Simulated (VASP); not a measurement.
Runs of VASP 6.6.1 on Yb. The structure is that of space group Fm-3m (No. 225), or close to it. The cells are those of the table. 

```csv
task,level,spin,pressure (GPa)
single point,LDA,off,-4.1
electric field gradients,LDA,off,-3.5
single point,PBEsol,off,-2.0
single point,PBE,"non-collinear, zero start, SOC",-4.5
electric field gradients,r2SCAN,off,(b)
single point,PBE,off,(a)
```

Alike in all rows: potentials or basis VASP PAW PBE potentials, release 64 (Yb); cell a = 3.693 Å, angles 60.0°, 1 atom; k mesh 13 × 13 × 13; cutoff (eV) 520; smearing fermi-dirac 0.05 eV.

**Question.** Estimate the missing entries.

**Answer.** (a) -0.1; (b) -0.5.

Caveats: the PAW data sets were made with another functional, which shifts forces and pressure a little (at least some runs); the cell stands under tension (at least some runs).

Timing: 6 timed runs behind this took 52 s to 6.4 min of wall time each (median 1.8 min), on one MPI rank of Intel Xeon Platinum 8488C (Sapphire Rapids). The hosts were shared with other jobs.
